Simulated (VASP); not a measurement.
Input of a VASP 6.6.1 run:

The input INCAR:

```
SYSTEM = Be3ZnSe
PREC     = Accurate       ! precision mode
ENCUT    = 600            ! plane-wave cutoff, eV
EDIFF    = 1E-7           ! SCF threshold, eV
ISMEAR   = 0              ! smearing method
SIGMA    = 0.2            ! smearing width, eV
LREAL    = .FALSE.        ! projectors in reciprocal space
LASPH    = .TRUE.         ! aspherical terms in the spheres
NELM     = 120            ! most SCF steps
ALGO     = Normal         ! electronic algorithm
ISIF     = 3              ! what is computed and relaxed
LWAVE    = .FALSE.        ! write WAVECAR
LCHARG   = .FALSE.        ! write CHGCAR
GGA      = PE             ! functional
IBRION   = 2              ! ionic algorithm
NSW      = 36             ! ionic steps
EDIFFG   = -0.08          ! ionic threshold
GGA_COMPAT= .FALSE.      
NELMIN   = 4
```

KPOINTS

```
regular mesh
0
G
  4 4 4
  0 0 0
```

The input POSCAR:

```
Be3ZnSe
1.0
    4.2265867300      0.0000000000      0.0000000000
    0.0000000000      4.2265867300      0.0000000000
    0.0000000000      0.0000000000      4.2265867300
Be Zn Se
3 1 1
Direct
    0.5000000000      0.0000000000      0.0000000000
    0.0000000000      0.5000000000      0.0000000000
    0.0000000000      0.0000000000      0.5000000000
    0.0000000000      0.0000000000      0.0000000000
    0.5000000000      0.5000000000      0.5000000000
```

Potentials or basis: VASP PAW PBE potentials, release 64 (Be, Zn, Se).

Run with:

```sh
$ cat potpaw_PBE.64/Be/POTCAR potpaw_PBE.64/Zn/POTCAR potpaw_PBE.64/Se/POTCAR > POTCAR
$ mpirun -np 1 vasp_std > vasp.out
```

(1) Predict the band gap on the k mesh.

Answers

(1) zero (bands 12 and 13 overlap by 3.63 eV).

Caveat: the k points lie up to 0.37 Å⁻¹ apart in the final cell, too coarse for converged energies and pressures of a metal; the relaxation stopped at its first step, so nothing moved.

The PBE cell relaxation behind this (5 atoms in its input) took 17 s on one MPI rank of Intel Xeon 8481C. The host was shared, so the time is rough.
